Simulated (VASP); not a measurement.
A run of VASP 6.6.1 is set up as follows.

The input INCAR:

```
PREC = Accurate
ENCUT = 520
EDIFF = 1E-6
ISMEAR = 0
SIGMA = 0.01
LREAL = F
LASPH = T
NELM = 80
ALGO = Normal
ISIF = 2
LWAVE = F
LCHARG = F
GGA = PE
NBANDS = 24
```

KPOINTS

```
regular mesh
0
Gamma
  4 4 4
```

File POSCAR:

```
K2BrF
1.0
    2.0890765175      1.2061288897      6.9682933658
   -2.0890765175      1.2061288897      6.9682933658
    0.0000000000     -2.4122577794      6.9682933658
F Br K
1 1 2
Direct
    1.0000000000      0.0000000000      0.0000000000
    0.5000000000      0.5000000000      0.5000000000
    0.2671398782      0.2671398782      0.2671398782
    0.7328601218      0.7328601218      0.7328601218
```

Potentials or basis: VASP PAW PBE potentials, release 64 (F, Br, K_sv).

The run is started by

```console
$ cat potpaw_PBE.64/F/POTCAR potpaw_PBE.64/Br/POTCAR potpaw_PBE.64/K_sv/POTCAR > POTCAR
$ mpirun -np 1 vasp_std > vasp.out
```

Task: Predict the largest force.

Result: 0.073 eV/Å.

Task: What does it give for the band gap on the k mesh?

Result: 4.13 eV.

Task: What does it give for the pressure?

Result: 1.1 GPa.

Forces in eV/Å, atoms in the order of the input:
```
F    0.000  0.000  0.000
Br   0.000  0.000  0.000
K    0.000  0.000 -0.073
K    0.000  0.000  0.073
```

Caveat: the k points lie up to 0.44 Å⁻¹ apart. A k mesh can miss the band edges.

Timing: the PBE single point behind this (4 atoms in its input) took 80 s of wall time on one MPI rank of virtual AMD Turin. The host was shared, so the time is rough.
